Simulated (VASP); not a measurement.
W, 2 atoms in the cell. It takes space group I4_1/amd (No. 141, tetragonal). The conventional cell has a = 4.217 Å, b = 4.217 Å, c = 2.221 Å, α = 90.00°, β = 90.00°, γ = 90.00°. W (site symmetry -4m2) has 10 W at 2.18 to 2.69 Å within 2.9 Å. 

- Program: VASP 6.6.1
- Task: relaxation of cell and atoms
- Functional: PBE
- Potentials or basis: VASP PAW PBE potentials, release 64 (W_sv)
- Cutoff: 600 eV
- k mesh: 19 × 19 × 19
- Occupations: fermi-dirac, width 0.05 eV
- Spin: no spin polarisation
- Target pressure: 430 GPa
- Dipole correction: no
- Further INCAR settings: ALGO = Normal; EDIFF = 1e-07; IBRION = 2; EDIFFG = -0.005; NSW = 32; ISIF = 3

Potentials or basis: VASP PAW PBE potentials, release 64 (W_sv).

The run is started by

```bash
$ cat potpaw_PBE.64/W_sv/POTCAR > POTCAR
$ mpirun -np 1 vasp_std > vasp.out
```

Hardware: 1 thread of Intel(R) Xeon(R) Platinum 8259CL CPU @ 2.50GHz (Skylake/Cascade Lake), on a shared host.

**Question.** Estimate the wall time of this run.

**Answer.** Run time: 22 min on 1 thread of Intel(R) Xeon(R) Platinum 8259CL CPU @ 2.50GHz (Skylake/Cascade Lake), on a shared host, peak memory 0.35 GiB. Counts: scf iterations 77, k points 550, ion steps 9.
